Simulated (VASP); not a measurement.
Input of a VASP 6.6.1 run:

INCAR

```
ALGO     = Normal         # electronic algorithm
EDIFF    = 1E-6           # SCF threshold, eV
ENCUT    = 600            # plane-wave cutoff, eV
GGA      = PE             # functional
GGA_COMPAT= False        
ISIF     = 2              # what is computed and relaxed
ISMEAR   = 0              # smearing method
ISPIN    = 2              # spin polarisation
LASPH    = True           # aspherical terms in the spheres
LCHARG   = True           # write CHGCAR
LELF     = True           # ELF
LMAXMIX  = 6              # l up to which the mixer works
LORBIT   = 11             # projections on sites
LREAL    = False          # projectors in reciprocal space
LVHAR    = True         
LWAVE    = False          # write WAVECAR
MAGMOM   = 7 0            # initial moments
NBANDS   = 22             # bands
NELM     = 200            # most SCF steps
PREC     = Accurate       # precision mode
SIGMA    = 0.05           # smearing width, eV
```

File KPOINTS:

```
k-points
0
Gamma
  10 10 10
```

File POSCAR:

```
EuS
1.0
    0.0000000000      2.9785000000      2.9785000000
    2.9785000000      0.0000000000      2.9785000000
    2.9785000000      2.9785000000      0.0000000000
Eu S
1 1
Direct
    0.0000000000      0.0000000000      0.0000000000
    0.5000000000      0.5000000000      0.5000000000
```

Potentials or basis: VASP PAW PBE potentials, release 64 (Eu, S).

The run is started by

```bash
$ cat potpaw_PBE.64/Eu/POTCAR potpaw_PBE.64/S/POTCAR > POTCAR
$ mpirun -np 1 vasp_std > vasp.out
```

(1) What does it give for the net moment?

(2) Estimate the site moments.

(3) What does it give for the pressure?

(4) Predict the band gap on the k mesh.

## Answers

(1) 6.99 μB per cell.

(2) Eu +6.59; S -0.07 μB.

(3) -2.7 GPa.

(4) zero (filled and empty bands overlap).

Caveat: spin-orbit coupling is left out, which moves the levels of the heavy elements; a cell with one magnetic atom can't hold antiferromagnetic order, which such compounds often take; without U or exact exchange the f levels are misplaced, which can close gaps and shift moments and volumes.

**Experimental background.**

“Crystal-field mediated electronic transitions of EuS up to 35 GPa”, 2022, pmc:8786971 reports, for a powder of EuS at 300 K: band gap 1.72 eV (optical).

Against the measured gap of EuS, 1.72 eV (optical; 300 K; powder; “Crystal-field mediated electronic transitions of EuS up to 35 GPa”, 2022, pmc:8786971), the calculated 0.00 eV is off by -1.72 eV. So large a miss can be the level of theory's own, or it may mean another phase, state or a wrong row. Spin-orbit coupling on Eu is left out. The value is that of PBE on a finite k mesh, which can miss the band edges, without temperature or zero-point motion. Semilocal functionals fall short of measured gaps as a rule. The run's magnetic order (collinear spin, ferromagnetic start) needn't be the measured crystal's.

Time and hardware: the PBE single point behind this (2 atoms in its input) needed 93 s (wall time) on one MPI rank of Intel Xeon 6975P-C (Granite Rapids). The host was shared with other jobs, which can slow a run.
